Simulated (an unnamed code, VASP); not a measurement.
# Bi2Te3 in VASP and in the unnamed code

```
CELL_PARAMETERS angstrom
2.19300 1.26613 9.96236
-2.19300 1.26613 9.96236
0.00000 -2.53226 9.96236
ATOMIC_POSITIONS crystal
Bi 0.40000 0.40000 0.40000
Bi 0.60000 0.60000 0.60000
Te 0.00000 0.00000 0.00000
Te 0.20950 0.20950 0.20950
Te 0.79050 0.79050 0.79050
```

Change from the starting cell: zz strain of -2 %.

Alike in both runs: task single point; functional PBE; k mesh 7 × 7 × 7; occupations fermi-dirac, width 0.08 eV; no spin polarisation.

```csv
,VASP,unnamed code
version,VASP 6.6.1,unnamed code
potentials or method,"VASP PAW PBE potentials, release 64 (Bi_d, Te), cutoff 520 eV","all-electron LAPW, scalar-relativistic"
```

```csv
,VASP,unnamed code,unnamed code less VASP
pressure (GPa),3.1,3.1,+0.04
"traceless stress, the component that is largest in VASP (GPa)",0.33,0.33,+0.002
rms of the force components (eV/Å),0.052,0.047,-0.0049
```

Atom by atom the forces differ by 0.005 eV/Å (rms over components). The unnamed code ran all-electron here, and VASP with PAW potentials.

Neither program's run includes spin-orbit coupling.

Time and hardware:

- unnamed code: 118 s of wall time on 2 threads of an Arm Neoverse V1, started by `dft run input.yaml --threads 2 --pin off --max-ram 6144MiB --backend cpu --events-out ev --progress --plain --runs-dir out`.

Each run was timed once on a shared host, so it is rough. A run may also have computed things that aren't shown. The unnamed code was a development build. These times show the scale of the cost.
